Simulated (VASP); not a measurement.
Here is a VASP 6.6.1 calculation.

File INCAR:

```
  PREC = Accurate
  ENCUT = 520
  EDIFF = 1E-6
  ISMEAR = 0
  SIGMA = 0.1
  LREAL = False
  LASPH = True
  NELM = 100
  ALGO = Normal
  ISIF = 2
  LWAVE = False
  LCHARG = False
  GGA = PE
  NBANDS = 26
```

The input KPOINTS:

```
regular mesh
0
Gamma
  12 12 10
```

Contents of POSCAR:

```
TiTe
1.0
    5.2250194757      0.0000000000      0.0000000000
   -2.6125097378      4.5249996013      0.0000000000
    0.0000000000      0.0000000000      4.7189912091
Ti Te
2 2
Direct
    0.0000000000      0.0000000000      0.2872371594
    0.0000000000      0.0000000000      0.7127628406
    0.3333333333      0.6666666667      0.5000000000
    0.6666666667      0.3333333333      0.5000000000
```

Potentials or basis: VASP PAW PBE potentials, release 64 (Ti_sv, Te).

The run is started by

```console
$ cat potpaw_PBE.64/Ti_sv/POTCAR potpaw_PBE.64/Te/POTCAR > POTCAR
$ mpirun -np 1 vasp_std > vasp.out
```

Q: What does it give for the largest force?

A: 0.437 eV/Å.

Q: Predict the band gap on the k mesh.

A: Zero (band 18 reaches 7.12 eV, above the bottom of band 19 at 5.50 eV).

Forces in eV/Å, atoms in the order of the input:
```
Ti   0.000  0.000 -0.437
Ti   0.000  0.000  0.437
Te   0.000  0.000  0.000
Te   0.000  0.000  0.000
```

Caveat: spin-orbit coupling is left out, which moves the levels of the heavy elements.

Run time: the PBE single point behind this (4 atoms in its input) needed 2.1 min on one MPI rank of Intel Xeon 6975P-C (Granite Rapids). The host was shared with other jobs, which can slow a run.
